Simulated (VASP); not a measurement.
Here is a VASP 6.6.1 calculation.

Contents of INCAR:

```
PREC     = Accurate       # precision mode
ENCUT    = 520            # plane-wave cutoff, eV
EDIFF    = 1E-6           # SCF threshold, eV
ISMEAR   = -1             # smearing method
SIGMA    = 0.02           # smearing width, eV
LREAL    = Auto         
LASPH    = True           # aspherical terms in the spheres
NELM     = 60             # most SCF steps
ALGO     = Normal         # electronic algorithm
ISIF     = 2              # what is computed and relaxed
LWAVE    = False          # write WAVECAR
LCHARG   = True           # write CHGCAR
GGA      = PE             # functional
IVDW     = 12             # dispersion correction
LELF     = True           # ELF
LVHAR    = True         
NBANDS   = 70             # bands
```

Contents of KPOINTS:

```
regular mesh
0
Gamma
  1 1 1
```

POSCAR

```
Cl
1.0
    8.4343270000      0.0000000000      0.0000000000
    0.0000000000      8.4343270000      0.0000000000
    0.0000000000      0.0000000000      8.4343270000
Cl
16
Direct
    0.3310788317      0.0546562456      0.7466431904
    0.3404728166      0.2989603931      0.7383837317
    0.9428104055      0.9769179871      0.7967315273
    0.7005804111      0.9725329765      0.7997847027
    0.9292527632      0.4260412230      0.7261750479
    0.9354445830      0.4231920386      0.4820370017
    0.6707797508     -0.0471508465      0.4368314344
    0.6732027281     -0.0501392735      0.1933242384
    0.1424370301      0.8713655289      0.4182949152
    0.1736680997      0.8501727976      0.1814608474
    0.9362361859      0.4032048660      0.1093103153
    0.6916157831      0.3867911805      0.1066192029
    0.3212478459      0.6949504926      0.9357386854
    0.3123021326      0.6977703908      0.6928061055
    0.3450644593      0.3469751775      0.1381036666
    0.3485263734      0.3252918222      0.3815521873
```

Potentials or basis: VASP PAW PBE potentials, release 64 (Cl).

Command:

```console
$ cat potpaw_PBE.64/Cl/POTCAR > POTCAR
$ mpirun -np 1 vasp_gam > vasp.out
```

(1) Predict the dispersion energy per atom.

(2) Estimate the pressure.

Results:

(1) -0.109 eV.

(2) -1.8 GPa.

Caveat: the k points lie up to 0.74 Å⁻¹ apart.

A run of the PBE+D3(BJ) single point behind this (16 atoms in its input) took 42 s on one MPI rank of AMD EPYC 9R45 (Zen 5). The host was shared with other jobs, which can slow a run.
